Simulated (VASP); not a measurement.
Here is a VASP 6.6.1 calculation.

INCAR

```
PREC = Accurate
ENCUT = 600
EDIFF = 1E-7
ISMEAR = 0
SIGMA = 0.2
LREAL = F
LASPH = T
NELM = 120
ALGO = Normal
ISIF = 3
LWAVE = F
LCHARG = F
GGA = PE
IBRION = 2
NSW = 36
EDIFFG = -0.08
GGA_COMPAT = F
NELMIN = 4
```

The input KPOINTS:

```
regular mesh
0
Gamma
  3 3 3
```

File POSCAR:

```
Mg3Sn3N
1.0
    5.4089961900      0.0000000000      0.0000000000
    0.0000000000      5.4089961900      0.0000000000
    0.0000000000      0.0000000000      5.4089961900
Mg Sn N
3 3 1
Direct
    0.0000000000      0.5000000000      0.5000000000
    0.5000000000      0.0000000000      0.5000000000
    0.5000000000      0.5000000000      0.0000000000
    0.5000000000      0.0000000000      0.0000000000
    0.0000000000      0.5000000000      0.0000000000
    0.0000000000      0.0000000000      0.5000000000
    0.5000000000      0.5000000000      0.5000000000
```

Potentials or basis: VASP PAW PBE potentials, release 64 (Mg, Sn_d, N).

Command:

```console
$ cat potpaw_PBE.64/Mg/POTCAR potpaw_PBE.64/Sn_d/POTCAR potpaw_PBE.64/N/POTCAR > POTCAR
$ mpirun -np 1 vasp_std > vasp.out
```

Question: What does it give for the space group after relaxing (to 0.1 Å)?

Answer: Pm-3m (No. 221).

Question: Predict the band gap on the k mesh.

Answer: Zero (an odd number of electrons rules out a gap without spin polarisation).

Question: What does it give for the relaxed cell?

Answer: a = 5.537 Å, b = 5.537 Å, c = 5.537 Å, α = 90.00°, β = 90.00°, γ = 90.00°.

Question: Predict the relaxed volume.

Answer: 24.25 Å³/atom.

Step by step:
| step | energy change (eV) | largest force (eV/Å) | pressure (GPa) | volume (Å³) |
| --- | --- | --- | --- | --- |
| 1 | 0.0000 | 0.0000 | 3.48 | 158.25 |
| 2 | -0.1184 | 0.0000 | 0.03 | 169.78 |

Caveat: the k points lie up to 0.38 Å⁻¹ apart in the final cell, too coarse for converged energies and pressures of a metal; spin-orbit coupling is left out, which moves the levels of the heavy elements.

Time and hardware: the PBE cell relaxation behind this (7 atoms in its input) took 2.1 min of wall time on one MPI rank of Intel Xeon 8481C. The host was shared with other jobs.
